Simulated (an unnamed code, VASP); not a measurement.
# CoPdO2 in VASP and in the unnamed code

```
Co Pd O
1.0
     1.42250    0.82128    5.96000
    -1.42250    0.82128    5.96000
     0.00000   -1.64256    5.96000
Co Pd O
1 1 2
Direct
  0.50000 0.50000 0.50000
  0.00000 0.00000 0.00000
  0.11215 0.11215 0.11215
  0.88785 0.88785 0.88785
```

Alike in both runs: task single point; functional PBE; k mesh 6 × 6 × 6; occupations gaussian, width 0.05 eV; collinear spin; Hubbard terms Co d U = 3.3 eV.

|  | VASP | unnamed code |
| --- | --- | --- |
| version | VASP 6.6.1 | unnamed code |
| potentials or method | VASP PAW PBE potentials, release 64 (Co, Pd, O) | scalar-relativistic, plane waves, PAW |
| plane-wave cutoff (eV) | 520 | 420 |
| valence electrons in the cell | 31 | 47 |

|  | VASP | unnamed code | unnamed code less VASP |
| --- | --- | --- | --- |
| gap on the k mesh at the Fermi level (eV) | none | none | - |
| pressure (GPa) | 14.9 | 1.7 | -13.28 |
| traceless stress, the component that is largest in VASP (GPa) | -4.33 | -1.31 | +3.021 |
| rms of the force components (eV/Å) | 0.621 | 0.028 | -0.5931 |
| net moment per atom (μB) | 0.56 | 0.01 | -0.548 |
| size of the moment on the site where the two differ most (μB) | 2.23 | 0.00 | -2.234 |

The net moments are unlike, so the other rows may belong to different states. Site moments also hang on the region over which each program counts them. The programs project onto different local orbitals, so the same U acts differently, and such runs can settle in different states. Atom by atom the forces differ by 0.593 eV/Å (rms over components). A gap of «none» marks a metal or a gap that the smearing closes. VASP's potentials hold 31 valence electrons a cell and the unnamed code's 47, so a difference there can come from the potentials and not from the codes. The unnamed code's warnings: filled band counts differ across k points, seeded moment not kept.

The k mesh is coarse, so the values compare programs but aren't converged.

Cost of the runs:

|  | VASP | unnamed code |
| --- | --- | --- |
| wall time | not given | 23 s |
| run on | 1 core | 4 threads |
| processor | Intel Xeon 8259CL | Arm Neoverse V1 |
| launch command | `mpirun -np 1 vasp_std > vasp.out` | `dft run input.yaml --threads 4 --pin off --max-ram 8192MiB --backend cpu --events-out ev --progress --plain --runs-dir out` |

Each time is that of a single run on a shared host, so it is rough. A time includes anything else that the run computed. The unnamed code was a development build.
